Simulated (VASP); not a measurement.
# K3TbTe2 (P6/mmm) in VASP: further runs, part 2 of 2

VASP 6.6.1. Earlier steps stand in the parts before.

## (4) Relaxation of cell and atoms, PBE

Contents of INCAR:

```
SYSTEM = K3TbTe2
  PREC = Accurate
  ENCUT = 500
  EDIFF = 1E-7
  ISMEAR = 0
  SIGMA = 0.1
  LREAL = .False.
  LASPH = .True.
  NELM = 200
  ALGO = Normal
  ISIF = 3
  LWAVE = .False.
  LCHARG = .False.
  GGA = PE
  IBRION = 2
  NSW = 90
  EDIFFG = -0.04
  GGA_COMPAT = .False.
  NELMIN = 4
  LMAXMIX = 6
```

Contents of KPOINTS:

```
Automatic mesh
0
Gamma
  3 3 4
  0 0 0
```

Contents of POSCAR:

```
K3TbTe2
1.0
    6.5141674200      0.0000000000      0.0000000000
   -3.2570837100      5.6414344700      0.0000000000
    0.0000000000      0.0000000000      5.1348029400
K Tb Te
3 1 2
Direct
    0.5000000000      0.0000000000      0.5000000000
    0.5000000000      0.5000000000      0.5000000000
    0.0000000000      0.5000000000      0.5000000000
    0.0000000000      0.0000000000      0.0000000000
    0.3333333300      0.6666666700      0.0000000000
    0.6666666700      0.3333333300      0.0000000000
```

Command:

```sh
> cat potpaw_PBE.64/K_sv/POTCAR potpaw_PBE.64/Tb_3/POTCAR potpaw_PBE.64/Te/POTCAR > POTCAR
> mpirun -np 1 vasp_std > vasp.out
```

It took 5.1 min on 1 thread of AMD EPYC, shared host; peak memory 0.3 GiB.

Results (log left out):

- Free energy: -16.1020 eV
- Relaxed volume: 37.05 Å³/atom
- Relaxed cell: a = 6.767 Å, b = 6.767 Å, c = 5.606 Å, α = 90.00°, β = 90.00°, γ = 120.00°
- Space group after relaxing (to 0.1 Å): P6/mmm (No. 191)
- Energy gained by relaxing: 100.2 meV/atom
- Ionic steps: 3
- Pressure after relaxing: 0.0 GPa
- Band gap on the k mesh: zero (bands 24 and 25 overlap by 0.02 eV)

The path:
```csv
step,energy change (eV),largest force (eV/Å),pressure (GPa),volume (Å³)
1,0.0000,0.0000,5.64,188.70
2,-0.6002,0.0000,0.17,220.41
3,-0.6013,0.0000,-0.03,222.29
```

Final structure:
```cif
data_structure
_symmetry_space_group_name_H-M 'P 1'
_symmetry_Int_Tables_number 1
_cell_length_a 6.7665
_cell_length_b 6.7665
_cell_length_c 5.6060
_cell_angle_alpha 90.000
_cell_angle_beta 90.000
_cell_angle_gamma 120.000
_cell_volume 222.29
loop_
_atom_site_label
_atom_site_type_symbol
_atom_site_fract_x
_atom_site_fract_y
_atom_site_fract_z
_atom_site_occupancy
K1 K 0.50000 0.00000 0.50000 1
K2 K 0.50000 0.50000 0.50000 1
K3 K 0.00000 0.50000 0.50000 1
Tb1 Tb 0.00000 0.00000 0.00000 1
Te1 Te 0.33333 0.66667 0.00000 1
Te2 Te 0.66667 0.33333 0.00000 1
```

Levels at points of the mesh, in eV from the Fermi level:
| k point | band 22 | band 23 | band 24 | band 25 | band 26 | band 27 |
| --- | --- | --- | --- | --- | --- | --- |
| (0.00, 0.00, 0.00) | -1.91 | -1.61 | -1.61 | 0.34 | 0.34 | 0.45 |
| (0.00, 0.00, 0.50) | -1.79 | -1.79 | -0.36 | -0.01 | 0.21 | 0.21 |

Caveat: the k points lie up to 0.36 Å⁻¹ apart in the final cell; the volume moved by over 15 % at a fixed basis, so the end points are rough; spin-orbit coupling is left out, which moves the levels of the heavy elements; the 4f electrons are frozen in the core, so they carry no moment and show no levels. Spin polarisation is off, so any magnetic state and its effect on volume and gap are missing.

## (5) Single point, PBE

This run uses another cell than the first one, of 36.65 Å³/atom.

Contents of INCAR:

```
SYSTEM = K3TbTe2
ALGO = Normal
EDIFF = 1E-6
ENCUT = 500
GGA = PE
GGA_COMPAT = .FALSE.
ISIF = 2
ISMEAR = 0
LASPH = .TRUE.
LCHARG = .FALSE.
LMAXMIX = 6
LREAL = .FALSE.
LWAVE = .FALSE.
NBANDS = 33
NELM = 200
PREC = Accurate
SIGMA = 0.1
```

Contents of KPOINTS:

```
k-points
0
G
  6 6 8
  0 0 0
```

Contents of POSCAR:

```
K3TbTe2
1.0
    6.7140468616      0.0000000000      0.0000000000
   -3.3570234308      5.8145351443      0.0000000000
    0.0000000000      0.0000000000      5.6332591321
K Tb Te
3 1 2
Direct
    0.5000000000      0.0000000000      0.5000000000
    0.5000000000      0.5000000000      0.5000000000
    0.0000000000      0.5000000000      0.5000000000
    0.0000000000      0.0000000000      0.0000000000
    0.3333333333      0.6666666667      0.0000000000
    0.6666666667      0.3333333333      0.0000000000
```

Command:

```sh
> cat potpaw_PBE.64/K_sv/POTCAR potpaw_PBE.64/Tb_3/POTCAR potpaw_PBE.64/Te/POTCAR > POTCAR
> mpirun -np 1 vasp_std > vasp.out
```

Wall time 13 min (1 thread of AMD EPYC, shared host); peak memory 0.41 GiB.

It converged, with:

* Free energy: -16.1400 eV
* Pressure: 0.0 GPa
* Band gap on the k mesh: zero (bands 24 and 25 overlap by 0.02 eV)

Levels at points of the mesh, in eV from the Fermi level:
```tsv
k point	band 20	band 21	band 22	band 23	band 24	band 25	band 26	band 27	band 28	band 29
(0.00, 0.00, 0.00)	-2.56	-2.53	-1.89	-1.66	-1.66	0.33	0.33	0.44	1.21	1.67
(0.50, 0.00, 0.00)	-2.58	-2.53	-1.68	-1.42	-0.90	0.39	0.55	0.92	1.26	1.64
(0.00, 0.00, 0.50)	-3.24	-1.94	-1.83	-1.83	-0.33	-0.02	0.23	0.23	1.05	1.75
(0.50, 0.00, 0.50)	-3.24	-2.62	-1.56	-1.50	-0.04	0.03	0.37	0.41	0.75	1.69
```

Caveat: spin-orbit coupling is left out, which moves the levels of the heavy elements; the 4f electrons are frozen in the core, so they carry no moment and show no levels. Spin polarisation is off, so any magnetic state and its effect on volume and gap are missing.

## (6) Relaxation of cell and atoms, PBE

This run uses another cell than the first one, of 36.70 Å³/atom.

Contents of INCAR:

```
  PREC = Accurate
  ENCUT = 500
  EDIFF = 1E-7
  ISMEAR = 0
  SIGMA = 0.1
  LREAL = False
  LASPH = True
  NELM = 200
  ALGO = Normal
  ISIF = 3
  LWAVE = False
  LCHARG = False
  GGA = PE
  IBRION = 2
  NSW = 100
  EDIFFG = -0.01
  GGA_COMPAT = False
  NELMIN = 4
  LMAXMIX = 6
```

Contents of KPOINTS:

```
Automatic mesh
0
Gamma
  6 6 8
```

POSCAR: that of step 5 with these lines changed.

```diff
@@ -2,5 +2,5 @@
 1.0
-    6.7140468616      0.0000000000      0.0000000000
-   -3.3570234308      5.8145351443      0.0000000000
-    0.0000000000      0.0000000000      5.6332591321
+    6.7393282678      0.0000000000      0.0000000000
+   -3.3696641339      5.8364294844      0.0000000000
+    0.0000000000      0.0000000000      5.5988961957
 K Tb Te
```

Potentials or basis: VASP PAW PBE potentials, release 64 (K_sv, Tb_3, Te), 4f in core.

Command:

```sh
> cat potpaw_PBE.64/K_sv/POTCAR potpaw_PBE.64/Tb_3/POTCAR potpaw_PBE.64/Te/POTCAR > POTCAR
> mpirun -np 1 vasp_std > vasp.out
```

Run time: 29 min. Hardware: 1 thread of AMD EPYC, shared host; peak memory 0.44 GiB.

It converged, with:

| Quantity | Value |
| --- | --- |
| Free energy | -16.1401 eV |
| Relaxed volume | 36.62 Å³/atom |
| Relaxed cell | a = 6.705 Å, b = 6.705 Å, c = 5.644 Å, α = 90.00°, β = 90.00°, γ = 120.00° |
| Space group after relaxing (to 0.1 Å) | P6/mmm (No. 191) |
| Energy gained by relaxing | 0.3 meV/atom |
| Ionic steps | 5 |
| Pressure after relaxing | 0.0 GPa |
| Band gap on the k mesh | zero (bands 24 and 25 overlap by 0.02 eV) |

The path:
```tsv
step	energy change (eV)	largest force (eV/Å)	pressure (GPa)	volume (Å³)
1	0.0000	0.0000	0.07	220.22
2	-0.0009	0.0000	-0.01	220.74
3	-0.0011	0.0000	-0.09	221.20
4	-0.0015	0.0000	-0.06	220.67
5	-0.0017	0.0000	-0.01	219.74
```

Final structure:
```
K Tb Te
1.0
     6.70470    0.00000    0.00000
    -3.35235    5.80644    0.00000
     0.00000    0.00000    5.64444
K Tb Te
3 1 2
Direct
  0.50000 0.00000 0.50000
  0.50000 0.50000 0.50000
  0.00000 0.50000 0.50000
  0.00000 0.00000 0.00000
  0.33333 0.66667 0.00000
  0.66667 0.33333 0.00000
```

Levels at points of the mesh, in eV from the Fermi level:
| k point | band 21 | band 22 | band 23 | band 24 | band 25 | band 26 | band 27 | band 28 |
| --- | --- | --- | --- | --- | --- | --- | --- | --- |
| (0.00, 0.00, 0.00) | -2.55 | -1.89 | -1.66 | -1.66 | 0.33 | 0.33 | 0.44 | 1.21 |
| (0.50, 0.00, 0.00) | -2.53 | -1.68 | -1.42 | -0.89 | 0.39 | 0.56 | 0.93 | 1.25 |
| (0.00, 0.00, 0.50) | -1.94 | -1.83 | -1.83 | -0.33 | -0.02 | 0.24 | 0.24 | 1.05 |
| (0.50, 0.00, 0.50) | -2.62 | -1.56 | -1.50 | -0.04 | 0.02 | 0.38 | 0.41 | 0.75 |

Caveat: spin-orbit coupling is left out, which moves the levels of the heavy elements; the 4f electrons are frozen in the core, so they carry no moment and show no levels. Spin polarisation is off, so any magnetic state and its effect on volume and gap are missing.

## (7) Summary

| task | cell | k mesh | gap on the mesh (eV) | pressure (GPa) | relaxed volume (Å³/atom) |
| --- | --- | --- | --- | --- | --- |
| single point | a = 6.514, b = 6.514, c = 5.135 Å, angles 90.0, 90.0, 120.0°, 6 atoms | 3 × 3 × 4 | none | 5.6 | - |
| single point | a = 6.739, b = 6.739, c = 5.599 Å, angles 90.0, 90.0, 120.0°, 6 atoms | 3 × 3 × 4 | none | 0.1 | - |
| relaxation of cell and atoms | relaxed from a = 6.514, b = 6.514, c = 5.135 Å, angles 90.0, 90.0, 120.0°, 6 atoms | 3 × 3 × 4 | none | 0.0 | 37.05 |
| single point | a = 6.714, b = 6.714, c = 5.633 Å, angles 90.0, 90.0, 120.0°, 6 atoms | 6 × 6 × 8 | none | 0.0 | - |
| relaxation of cell and atoms | relaxed from a = 6.739, b = 6.739, c = 5.599 Å, angles 90.0, 90.0, 120.0°, 6 atoms | 6 × 6 × 8 | none | 0.0 | 36.62 |

Alike in all rows: level PBE; potentials or basis VASP PAW PBE potentials, release 64 (K_sv, Tb_3, Te), 4f in core; no spin polarisation; cutoff (eV) 500; smearing gaussian 0.1 eV.

Caveats: some runs use coarse meshes; spin-orbit coupling is left out, which moves the levels of the heavy elements; the 4f electrons are frozen in the core, so they carry no moment and show no levels; the volume moved by over 15 % at a fixed basis, so the end points are rough (at least some runs).

Total energies depend on the potentials used, so only differences within one code and one set of settings carry meaning.
